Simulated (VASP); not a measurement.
# HC16 (a cell with a defect) in VASP: relaxation of the atoms with PBE+D3(BJ)

Aim: the relaxation of the atoms of HC16 (a cell with a defect) with PBE+D3(BJ).

Everything below comes from runs of VASP 6.6.1. Logs are shortened: lines on timing, memory, paths and dates and some standing lists are left out, and cuts for length are marked.

## (1) The cell of the first run

The cell holds a defect, 17 atoms: a = 5.049 Å, b = 5.049 Å, c = 5.049 Å, α = 60.00°, β = 60.00°, γ = 60.00°.

## (2) Relaxation of the atoms, PBE+D3(BJ)

File INCAR:

```
PREC = Accurate
ENCUT = 640
EDIFF = 1E-7
ISMEAR = 0
SIGMA = 0.02
LREAL = False
LASPH = True
NELM = 120
ALGO = Normal
ISIF = 2
LWAVE = False
LCHARG = False
GGA = PE
IVDW = 12
IBRION = 2
NSW = 80
EDIFFG = -0.03
NELECT = 64.0
GGA_COMPAT = False
NELMIN = 4
KPAR = 8
```

File KPOINTS:

```
Automatic mesh
0
Gamma
  3 3 3
```

File POSCAR:

```
HC16
1.0
    0.0000000000      3.5700000000      3.5700000000
    3.5700000000      0.0000000000      3.5700000000
    3.5700000000      3.5700000000      0.0000000000
C H
16 1
Direct
    0.0000000000      0.0000000000      0.0000000000
    0.1250000000      0.1250000000      0.1250000000
    0.0000000000      0.0000000000      0.5000000000
    0.1250000000      0.1250000000      0.6250000000
    0.0000000000      0.5000000000      0.0000000000
    0.1250000000      0.6250000000      0.1250000000
    0.0000000000      0.5000000000      0.5000000000
    0.1250000000      0.6250000000      0.6250000000
    0.5000000000      0.0000000000      0.0000000000
    0.6250000000      0.1250000000      0.1250000000
    0.5000000000      0.0000000000      0.5000000000
    0.6250000000      0.1250000000      0.6250000000
    0.5000000000      0.5000000000      0.0000000000
    0.6250000000      0.6250000000      0.1250000000
    0.5000000000      0.5000000000      0.5000000000
    0.6250000000      0.6250000000      0.6250000000
    0.2385603200      0.2607768200      0.7536830300
```

Potentials or basis: VASP PAW PBE potentials, release 64 (C, H).

Launch:

```bash
$ cat potpaw_PBE.64/C/POTCAR potpaw_PBE.64/H/POTCAR > POTCAR
$ mpirun -np 8 vasp_std > vasp.out
```

OUTCAR:

```text
PREC = Accurate
   ENCUT = 640
   EDIFF = 1E-7
   ISMEAR = 0
   LREAL = False
   LASPH = True
   NELM = 120
   ISIF = 2
   GGA = PE
   IVDW = 12
   IBRION = 2
   NSW = 80
   EDIFFG = -0.03
   NELECT = 64.0
   NELMIN = 4
 IVDW          = 12

 ion  position               nearest neighbor table
   1  0.000  0.000  0.000-   2 1.55   4 1.55   6 1.55  10 1.55
   2  0.125  0.125  0.125-   1 1.55   3 1.55   5 1.55   9 1.55
   3  0.000  0.000  0.500-   2 1.55   4 1.55   8 1.55  12 1.55
   4  0.125  0.125  0.625-   1 1.55   3 1.55   7 1.55  11 1.55
   5  0.000  0.500  0.000-   2 1.55   6 1.55   8 1.55  14 1.55
   6  0.125  0.625  0.125-   1 1.55   5 1.55   7 1.55  13 1.55
[... 8 lines left out ...]
  15  0.500  0.500  0.500-   8 1.55  12 1.55  14 1.55  16 1.55
  16  0.625  0.625  0.625-   7 1.55  11 1.55  13 1.55  15 1.55
  17  0.239  0.261  0.754-

  LATTYP: Found a face centered cubic cell.
 ALAT       =     7.1400000000

  Lattice vectors:

 A1 = (   0.0000000000,   3.5700000000,   3.5700000000)
 A2 = (   3.5700000000,   0.0000000000,   3.5700000000)
 A3 = (   3.5700000000,   3.5700000000,   0.0000000000)

Analysis of symmetry for initial positions (statically):
=====================================================================
 Subroutine PRICEL returns:
 Original cell was already a primitive cell.

 Routine SETGRP: Setting up the symmetry group for a
 face centered cubic supercell.

 Subroutine GETGRP returns: Found  1 space group operations
 (whereof  1 operations were pure point group operations)
 out of a pool of 48 trial point group operations.

The static configuration has the point symmetry C_1 .

Analysis of symmetry for dynamics (positions and initial velocities):
=====================================================================
 Subroutine PRICEL returns:
 Original cell was already a primitive cell.

 Routine SETGRP: Setting up the symmetry group for a
 face centered cubic supercell.

 Subroutine GETGRP returns: Found  1 space group operations
 (whereof  1 operations were pure point group operations)
 out of a pool of 48 trial point group operations.

The dynamic configuration has the point symmetry C_1 .

 Subroutine INISYM returns: Found  1 space group operations
 (whereof  1 operations are pure point group operations),
 and found     1 'primitive' translations

----------------------------------------------------------------------------------------

                                     Primitive cell

  volume of cell :      90.9986

  direct lattice vectors                    reciprocal lattice vectors
     0.000000000  3.570000000  3.570000000    -0.140056022  0.140056022  0.140056022
     3.570000000  0.000000000  3.570000000     0.140056022 -0.140056022  0.140056022
     3.570000000  3.570000000  0.000000000     0.140056022  0.140056022 -0.140056022

  length of vectors
     5.048742418  5.048742418  5.048742418     0.242584147  0.242584147  0.242584147

  position of ions in fractional coordinates (direct lattice)
     0.000000000  0.000000000  0.000000000
     0.125000000  0.125000000  0.125000000
     0.000000000  0.000000000  0.500000000
     0.125000000  0.125000000  0.625000000
     0.000000000  0.500000000  0.000000000
     0.125000000  0.625000000  0.125000000
[... 9 lines left out ...]
     0.625000000  0.625000000  0.625000000
     0.238560320  0.260776820  0.753683030

  ion indices of the primitive-cell ions
   primitive index   ion index
                 1           1
                 2           2
                 3           3
                 4           4
                 5           5
                 6           6
[... 9 lines left out ...]
                16          16
                17          17

----------------------------------------------------------------------------------------

 KPOINTS: Automatic mesh

Automatic generation of k-mesh.
 Grid dimensions read from file:
 generate k-points for:    3    3    3

 Generating k-lattice:

  Cartesian coordinates                     Fractional coordinates (reciprocal lattice)
    -0.046685341  0.046685341  0.046685341     0.333333333  0.000000000  0.000000000
     0.046685341 -0.046685341  0.046685341     0.000000000  0.333333333  0.000000000
     0.046685341  0.046685341 -0.046685341     0.000000000  0.000000000  0.333333333

  Length of vectors
     0.080861382  0.080861382  0.080861382

  Shift w.r.t. Gamma in fractional coordinates (k-lattice)
     0.000000000  0.000000000  0.000000000

 Subroutine IBZKPT returns following result:
 ===========================================

 Found     14 irreducible k-points:

 Following reciprocal coordinates:
            Coordinates               Weight
  0.000000  0.000000  0.000000      1.000000
  0.333333  0.000000  0.000000      2.000000
  0.000000  0.333333  0.000000      2.000000
  0.000000  0.000000  0.333333      2.000000
  0.333333  0.333333  0.333333      2.000000
  0.333333  0.333333  0.000000      2.000000
  0.000000  0.333333  0.333333      2.000000
  0.333333  0.000000  0.333333      2.000000
 -0.333333  0.333333  0.000000      2.000000
  0.000000 -0.333333  0.333333      2.000000
  0.333333  0.000000 -0.333333      2.000000
  0.333333  0.333333 -0.333333      2.000000
 -0.333333  0.333333 -0.333333      2.000000
  0.333333 -0.333333 -0.333333      2.000000
   k-points           NKPTS =     14   k-points in BZ     NKDIM =     14   number of bands    NBANDS=     41
   number of dos      NEDOS =    301   number of ions     NIONS =     17
   total plane-waves  NPLWV =  74088
   dimension x,y,z NGX =    42 NGY =   42 NGZ =   42
   dimension x,y,z NGXF=    84 NGYF=   84 NGZF=   84
   ions per type =              16   1
   NGX,Y,Z   is equivalent  to a cutoff of  13.83, 13.83, 13.83 a.u.
   NGXF,Y,Z  is equivalent  to a cutoff of  27.66, 27.66, 27.66 a.u.
 SYSTEM =  unknown system
   PREC   = accura    normal or accurate (medium, high low for compatibility)
   ISTART =      0    job   : 0-new  1-cont  2-samecut
   ICHARG =      2    charge: 1-file 2-atom 10-const
   ISPIN  =      1    spin polarized calculation?
   LNONCOLLINEAR =      F non collinear calculations
   LSORBIT =      F    spin-orbit coupling
   LASPH  =      T    aspherical Exc in radial PAW
   ENCUT  =  640.0 eV  47.04 Ry    6.86 a.u.  10.41 10.41 10.41*2*pi/ulx,y,z
   NELM   =    120;   NELMIN=  4; NELMDL= -5     # of ELM steps
   EDIFF  = 0.1E-06   stopping-criterion for ELM
   LREAL  =      F    real-space projection
   EDIFFG = -.3E-01   stopping-criterion for IOM
   NSW    =     80    number of steps for IOM
   IBRION =      2    ionic relax: 0-MD 1-quasi-New 2-CG
   NFREE  =      1    steps in history (QN), initial steepest desc. (CG)
   ISIF   =      2    stress and relaxation
   ISYM   =      2    0-nonsym 1-usesym 2-fastsym
   POTIM  = 0.5000    time-step for ionic-motion
   TEBEG  =    0.0;   TEEND  =   0.0 temperature during run
   PSTRESS=    0.0 pullay stress
   NELECT =      64.0000    total number of electrons
   NUPDOWN=      -1.0000    fix difference up-down
   EMIN   =  10.00;   EMAX   =-10.00  energy-range for DOS
   EFERMI =   0.00;   METHOD = LEGACY
   ISMEAR =     0;   SIGMA  =   0.02  broadening in eV -4-tet -1-fermi 0-gaus
   EFERMI_NEDOS =   21; number of points for ismear=-14 and -15
   IALGO  =     38    algorithm
   IMIX   =      4    mixing-type and parameters
     AMIX     =   0.40;   BMIX     =  1.00
     AMIX_MAG =   1.60;   BMIX_MAG =  1.00
  volume/ion in A,a.u.               =       5.35        36.12
  Fermi-wavevector in a.u.,A,eV,Ry     =   1.455872  2.751200 28.838420  2.119564
  Thomas-Fermi vector in A             =   2.572856
   LORBIT       =      0    0 simple, 1 ext, 2 COOP (PROOUT), +10 PAW based schemes
   GGA     = PE    functional components
   LHFCALC =     F    Hartree Fock is set to
   AEXX    =    0.0000 exact exchange contribution
   IVDW    =    12    specifies the selected vdW correction
   LEPSILON=     F    determine dielectric tensor
   LRPA    =     F    only Hartree local field effects (RPA)
 conjugate gradient relaxation of ions
 non-spin polarized calculation
 Gauss-broadening in eV      SIGMA  =   0.02
  energy-cutoff  :      640.00
  volume of cell :       91.00
 maximum number of plane-waves:      3383
 NGX is ok and might be reduce to    42

--------------------------------------- Ionic step        1  -------------------------------------------

 number of electron      64.0000002 magnetization

 Free energy of the ion-electron system (eV)
  ---------------------------------------------------
  ext. energy  EPLUGINS =         0.00000000
  ---------------------------------------------------
  free energy    TOTEN  =      -154.35538160 eV

  energy without entropy =     -154.35482928  energy(sigma->0) =     -154.35510544

------------------------ aborting loop because EDIFF is reached ----------------------------------------

 Edisp (eV)   -3.23203

 E8    (eV) :    -0.9202

  FORCE on cell =-STRESS in cart. coord.  units (eV):
  Direction    XX          YY          ZZ          XY          YZ          ZX
  --------------------------------------------------------------------------------------
  -------------------------------------------------------------------------------------
  Total     -11.85040   -11.72556   -11.67811     0.03503    -0.14269     0.07580
  in kB    -208.64543  -206.44753  -205.61200     0.61669    -2.51221     1.33460
  external pressure =     -206.90 kB  Pullay stress =        0.00 kB
[... 142 lines left out ...]
  FREE ENERGIE OF THE ION-ELECTRON SYSTEM (eV)
  ---------------------------------------------------
  free  energy   TOTEN  =      -157.6981115493 eV

  energy  without entropy=     -157.6981110992  energy(sigma->0) =     -157.69811132

 E-fermi :   9.9586     XC(G=0): -13.2468

 val. band max:        9.8623240984   @ k =   0.0000   0.0000   0.0000
 cond. band min:      12.3759766663   @ k =   0.0000   0.0000   0.0000
 fundamental gap:      2.5136525679
 Fermi energy:         9.9585979206

 k-point     1 :       0.0000    0.0000    0.0000
  band No.  band energies     occupation
      1     -12.0105      2.00000
      2      -7.1441      2.00000
      3      -5.9514      2.00000
      4      -5.8886      2.00000
      5      -5.8532      2.00000
      6      -4.8066      2.00000
[... 605 lines left out ...]
     40      18.3223      0.00000
     41      18.6191      0.00000

[... ionic steps 4 to 41 ...]

--------------------------------------- Ionic step       42  -------------------------------------------

 number of electron      64.0000000 magnetization

------------------------ aborting loop because EDIFF is reached ----------------------------------------

 Edisp (eV)   -3.23252

 E8    (eV) :    -0.9204
[... 99 lines left out ...]
  energy  without entropy=     -158.5160905263  energy(sigma->0) =     -158.51609053

--------------------------------------- Ionic step       44  -------------------------------------------

 number of electron      64.0000000 magnetization

 Free energy of the ion-electron system (eV)
  ---------------------------------------------------
  ext. energy  EPLUGINS =         0.00000000
  ---------------------------------------------------
  free energy    TOTEN  =      -155.28365351 eV

  energy without entropy =     -155.28365351  energy(sigma->0) =     -155.28365351

 E-fermi :  10.0565     XC(G=0): -13.2418

 val. band max:        9.8898954200   @ k =   0.0000   0.0000   0.0000
 cond. band min:      12.4888923083   @ k =   0.0000   0.0000   0.0000
 fundamental gap:      2.5989968884
 Fermi energy:        10.0564998058

 k-point     1 :       0.0000    0.0000    0.0000
  band No.  band energies     occupation
      1     -11.9913      2.00000
      2      -6.9440      2.00000
      3      -6.0165      2.00000
      4      -5.9397      2.00000
      5      -5.8850      2.00000
      6      -4.7897      2.00000
[... 653 lines left out ...]
  FREE ENERGIE OF THE ION-ELECTRON SYSTEM (eV)
  ---------------------------------------------------
  free  energy   TOTEN  =      -158.5161794489 eV

  energy  without entropy=     -158.5161794489  energy(sigma->0) =     -158.51617945

 reached required accuracy - stopping structural energy minimisation
```

Wall time 3.5 min (8 MPI ranks of Intel Xeon 6975P-C (Granite Rapids), shared host); peak memory 0.38 GiB.

What came out:

- Free energy: -158.5162 eV
- Energy gained by relaxing: 54.6 meV/atom
- Ionic steps: 44
- Largest force after relaxing: 0.029 eV/Å
- Dispersion energy per atom: -0.190 eV

Forces on the atoms (eV/Å):
```
C   -0.005  0.000 -0.006
C    0.001 -0.007  0.007
C    0.010 -0.002  0.002
C    0.004 -0.001 -0.007
C   -0.011 -0.001 -0.007
C    0.003 -0.003  0.005
C    0.003  0.000  0.003
C   -0.012 -0.002  0.009
C    0.003  0.014 -0.004
C    0.005  0.008 -0.003
C   -0.007  0.006  0.000
C    0.015  0.006  0.003
C    0.000  0.001  0.007
C   -0.004  0.004 -0.003
C   -0.003 -0.001  0.001
C   -0.002  0.001  0.008
H    0.002 -0.025 -0.015
```

The path:
| step | energy change (eV) | largest force (eV/Å) | pressure (GPa) |
| --- | --- | --- | --- |
| 1 | 0.0000 | 1.2912 | -20.69 |
| 3 | -0.1107 | 0.3648 | -20.86 |
| 5 | -0.1162 | 0.4309 | -20.84 |
| 7 | -0.1546 | 0.7735 | -20.77 |
| 9 | -0.4546 | 1.6153 | -19.66 |
| 11 | -0.5267 | 2.0516 | -18.82 |
| 13 | -0.5338 | 2.2501 | -18.34 |
| 15 | -0.5384 | 2.2844 | -18.21 |
| 17 | -0.5420 | 2.7133 | -17.68 |
| 19 | -0.5499 | 2.5334 | -17.88 |
| 21 | -0.6041 | 2.3054 | -17.94 |
| 23 | -0.7694 | 1.4348 | -18.00 |
| 25 | -0.8567 | 1.0487 | -17.66 |
| 27 | -0.8996 | 0.4842 | -17.57 |
| 29 | -0.9066 | 0.3695 | -17.47 |
| 31 | -0.9195 | 0.2032 | -17.29 |
| 33 | -0.9245 | 0.1773 | -17.17 |
| 35 | -0.9268 | 0.0931 | -17.06 |
| 37 | -0.9275 | 0.0712 | -16.98 |
| 39 | -0.9279 | 0.0751 | -16.90 |
| 41 | -0.9284 | 0.0513 | -16.78 |
| 43 | -0.9287 | 0.0318 | -16.72 |
| 44 | -0.9288 | 0.0291 | -16.69 |

Final structure:
```xyz
17
Lattice="0.0000 3.5700 3.5700 3.5700 0.0000 3.5700 3.5700 3.5700 0.0000" Properties=species:S:1:pos:R:3 pbc="T T T"
C     7.0968    3.5904    3.5650
C     0.8556    0.9588    0.8557
C     5.3393    1.8112    3.5543
C     2.6278    2.7011    0.8964
C     1.8300    3.6547    5.2959
C     2.6159    0.9116    2.7059
C     3.4922    1.7662    1.7955
C     4.3543    2.6321    2.7654
C     7.1073    5.3826    5.3571
C     0.8498    2.7008    2.6809
C     5.3113    3.5885    5.3597
C     2.6438    4.4788    2.6660
C     5.2946    5.3796    3.5835
C     2.6425    2.6927    4.4627
C     3.5205    3.5937    3.5875
C     4.4175    4.4769    4.4775
H     4.3123    3.2025    1.7237
```

Caveat: the k points lie up to 0.51 Å⁻¹ apart; the cell carries a net charge on a neutralising background, which shifts energy and pressure; the cell is charged against a uniform background, so pressure and absolute levels hang on convention.
